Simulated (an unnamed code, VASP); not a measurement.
Ca: VASP beside the unnamed code

Contents of INCAR:

```
PREC = Accurate
ENCUT = 500
EDIFF = 1E-6
ISMEAR = 0
SIGMA = 0.05
LREAL = F
LASPH = T
NELM = 120
ALGO = Normal
ISIF = 2
LWAVE = F
LCHARG = T
GGA = PE
LELF = T
LVHAR = T
NBANDS = 11
GGA_COMPAT = F
```

Contents of KPOINTS:

```
Automatic mesh
0
Gamma
  6 6 6
```

The input POSCAR:

```
Ca
1.0
    0.0000000000      2.7517917015      2.7517917015
    2.7517917015      0.0000000000      2.7517917015
    2.7517917015      2.7517917015      0.0000000000
Ca
1
Direct
    0.0000000000      0.0000000000      0.0000000000
```

Input for the unnamed code:

```yaml
crystal:
  lattice:
    - [0.0, 2.7517918051, 2.7517918051]
    - [2.7517918051, 0.0, 2.7517918051]
    - [2.7517918051, 2.7517918051, 0.0]
  atoms:
    - { symbol: Ca, position: [0.0, 0.0, 0.0] }
basis:
  ecutwfc: 420
  ecutrho_ratio: 4
kpoints:
  mp_grid: { grid: [6, 6, 6] }
hamiltonian:
  xc: pbe
scf:
  occupations: { method: gaussian, width: 0.05 }
output:
  forces: true
  stress: true
  eigenvalues: true
```

Alike in both runs: task single point; functional PBE; k mesh 6 × 6 × 6; occupations gaussian, width 0.05 eV; no spin polarisation.

```csv
,VASP,unnamed code
version,VASP 6.6.1,unnamed code
potentials or method,"VASP PAW PBE potentials, release 64 (Ca_sv)","scalar-relativistic, plane waves, PAW"
plane-wave cutoff (eV),500,420
valence electrons in the cell,10,10
```

```tsv
	VASP	unnamed code	unnamed code less VASP
gap on the k mesh at the Fermi level (eV)	none	none	-
pressure (GPa)	0.0	0.0	0.00
```

A gap of «none» marks a metal or a gap that the smearing closes.
